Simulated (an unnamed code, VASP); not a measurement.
**Na in VASP and in the unnamed code**

The input POSCAR:

```
Na
1.0
   -1.7938690634      1.7938690634      1.7938690634
    1.7938690634     -1.7938690634      1.7938690634
    1.7938690634      1.7938690634     -1.7938690634
Na
1
Direct
    0.0000000000      0.0000000000      0.0000000000
```

File INCAR.step1:

```
PREC = Accurate ; ENCUT = 600
ISMEAR = 0 ; SIGMA = 0.1
LREAL = False ; LASPH = True
NELM = 80 ; GGA = PE
ALGO = Normal ; EDIFF = 1E-4
LWAVE = True ; LCHARG = False
```

INCAR.step2

```
PREC = Accurate ; ENCUT = 600
EDIFF = 1E-6 ; ISMEAR = 0
SIGMA = 0.1 ; LREAL = False
LASPH = True ; NELM = 80
ALGO = Normal ; ISIF = 3
LWAVE = False ; LCHARG = False
METAGGA = R2SCAN ; LMIXTAU = True
IBRION = 2 ; NSW = 80
EDIFFG = -0.05 ; ISTART = 1
```

Contents of KPOINTS:

```
Automatic mesh
0
Gamma
  8 8 8
```

Input for the unnamed code:

```yaml
crystal:
  lattice:
    - [-1.7938690636, 1.7938690636, 1.7938690636]
    - [1.7938690636, -1.7938690636, 1.7938690636]
    - [1.7938690636, 1.7938690636, -1.7938690636]
  atoms:
    - { symbol: Na, position: [0.0, 0.0, 0.0] }
basis:
  ecutwfc: 500
kpoints:
  mp_grid: { grid: [8, 8, 8] }
hamiltonian:
  xc: r2scan
scf:
  occupations: { method: gaussian, width: 0.1 }
output:
  forces: true
  stress: true
  eigenvalues: true
relax:
  adjacent_minimum: "off"
  f_tol: 0.05
  max_steps: 60
  cell: { stress_tol: 0.5 }
```

Alike in both runs: task relaxation of cell and atoms; functional r2SCAN; k mesh 8 × 8 × 8; occupations gaussian, width 0.1 eV; no spin polarisation.

|  | VASP | unnamed code |
| --- | --- | --- |
| version | VASP 6.6.1 | unnamed code |
| potentials or method | VASP PAW PBE potentials, release 64 (Na_pv) | scalar-relativistic, plane waves, PAW |
| plane-wave cutoff (eV) | 600 | 500 |
| valence electrons in the cell | 7 | 9 |

The unnamed code gave:

| Quantity | Value |
| --- | --- |
| gap on the k mesh at the Fermi level, each at its own relaxed structure (eV) | none |
| relaxed volume (Å³/atom) | 37.38 |
| relaxed length of the cell vector where the two differ most in proportion (Å) | 3.648 |

Q: Estimate VASP's values.

A: gap on the k mesh at the Fermi level, each at its own relaxed structure (eV): none; relaxed volume (Å³/atom): 38.04; relaxed length of the cell vector where the two differ most in proportion (Å): 3.670.

VASP's potentials were made for PBE, not for r2SCAN. A gap of «none» marks a metal or a gap that the smearing closes. VASP's potentials hold 7 valence electrons a cell and the unnamed code's 9, so a difference there can come from the potentials and not from the codes.

Noted on VASP's run: the volume moved by over 15 %.

Run times:

- unnamed code: 4.9 s of wall time on 1 thread of an Intel Xeon 6975P-C (Granite Rapids), started by `dft run input.yaml --threads 1 --pin off --max-ram 2560MiB --backend cpu --events-out ev --progress --plain --runs-dir out`.

Each run was timed once on a shared host, so it is rough. The unnamed code's time covers its whole relaxation, of 6 steps. The unnamed code was a development build.
